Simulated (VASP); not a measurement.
Here is a VASP 6.6.1 calculation.

File INCAR:

```
SYSTEM = Al8Co7
  ALGO = Normal
  EDIFF = 1E-7
  EDIFFG = -0.02
  ENCUT = 520
  GGA = PE
  GGA_COMPAT = .False.
  IBRION = 2
  ISIF = 2
  ISMEAR = 1
  LASPH = .True.
  LCHARG = .False.
  LREAL = .False.
  LWAVE = .False.
  NELM = 120
  NELMIN = 4
  NSW = 90
  PREC = Accurate
  SIGMA = 0.1
```

The input KPOINTS:

```
k-points
0
Gamma
  3 3 3
  0 0 0
```

The input POSCAR:

```
Al8Co7
1.0
    5.7034969400      0.0000000000      0.0000000000
    0.0000000000      5.7034969400      0.0000000000
    0.0000000000      0.0000000000      5.7034969400
Al Co
8 7
Direct
    0.0000000000      0.0000000000      0.0000000000
    0.0000000000      0.0000000000      0.5000000000
    0.0000000000      0.5000000000      0.0000000000
    0.0000000000      0.5000000000      0.5000000000
    0.5000000000      0.0000000000      0.0000000000
    0.5000000000      0.0000000000      0.5000000000
    0.5000000000      0.5000000000      0.0000000000
    0.5000000000      0.5000000000      0.5000000000
    0.2500000000      0.2500000000      0.7500000000
    0.2500000000      0.7500000000      0.2500000000
    0.2500000000      0.7500000000      0.7500000000
    0.7500000000      0.2500000000      0.2500000000
    0.7500000000      0.2500000000      0.7500000000
    0.7500000000      0.7500000000      0.2500000000
    0.7500000000      0.7500000000      0.7500000000
```

Potentials or basis: VASP PAW PBE potentials, release 64 (Al, Co).

Run with:

```console
$ cat potpaw_PBE.64/Al/POTCAR potpaw_PBE.64/Co/POTCAR > POTCAR
$ mpirun -np 1 vasp_std > vasp.out
```

**Question.** What does it give for the energy gained by relaxing?

**Answer.** 2.0 meV/atom.

**Question.** Estimate the band gap on the k mesh.

**Answer.** Zero (an odd number of electrons rules out a gap without spin polarisation).

The path:
```tsv
step	energy change (eV)	largest force (eV/Å)	pressure (GPa)
1	0.0000	0.3082	-1.20
2	-0.0256	0.1217	-1.45
3	-0.0302	0.0041	-1.59
```

Caveat: the k points lie up to 0.37 Å⁻¹ apart, too coarse for converged energies and pressures of a metal; the run has no spin polarisation. Spin polarisation is off, so any magnetic state and its effect on volume and gap are missing.

Cost: the PBE relaxation behind this (15 atoms in its input) took 4 min on one MPI rank of virtual AMD Turin. The host was shared with other jobs.
